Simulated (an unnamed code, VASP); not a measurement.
## Two plane-wave programs on Al3As2

```
Al As
1.0
     1.88867    1.09042    7.82072
    -1.88867    1.09042    7.82072
     0.00000   -2.18085    7.82072
Al As
3 2
Direct
  0.00000 0.00000 0.00000
  0.20798 0.20798 0.20798
  0.79202 0.79202 0.79202
  0.39878 0.39878 0.39878
  0.60122 0.60122 0.60122
```

Alike in both runs: task relaxation of cell and atoms; functional PBE; k mesh 12 × 12 × 12; occupations gaussian, width 0.1 eV; no spin polarisation.

|  | VASP | unnamed code |
| --- | --- | --- |
| version | VASP 6.6.1 | unnamed code |
| potentials or method | VASP PAW PBE potentials, release 64 (Al, As) | scalar-relativistic, plane waves, PAW |
| plane-wave cutoff (eV) | 500 | 420 |
| valence electrons in the cell | 19 | 39 |

```csv
,VASP,unnamed code,unnamed code less VASP
"gap on the k mesh at the Fermi level, each at its own relaxed structure (eV)",none,none,-
relaxed volume (Å³/atom),19.32,19.29,-0.034
relaxed length of the cell vector where the two differ most in proportion (Å),8.153,8.148,-0.0052
```

A gap of «none» marks a metal or a gap that the smearing closes. VASP's potentials hold 19 valence electrons a cell and the unnamed code's 39, so a difference there can come from the potentials and not from the codes.

Cost of the runs:

|  | VASP | unnamed code |
| --- | --- | --- |
| wall time | not given | 56 s |
| run on | 1 core | 1 thread |
| processor | virtual AMD Turin | Intel Xeon 6975P-C (Granite Rapids) |
| launch command | `mpirun -np 1 vasp_std > vasp.out` | `dft run input.yaml --threads 1 --pin off --max-ram 2560MiB --backend cpu --events-out ev --progress --plain --runs-dir out` |

Each time is that of a single run on a shared host, so it is rough. The unnamed code's time covers its whole relaxation, of 5 steps. The unnamed code was a development build.
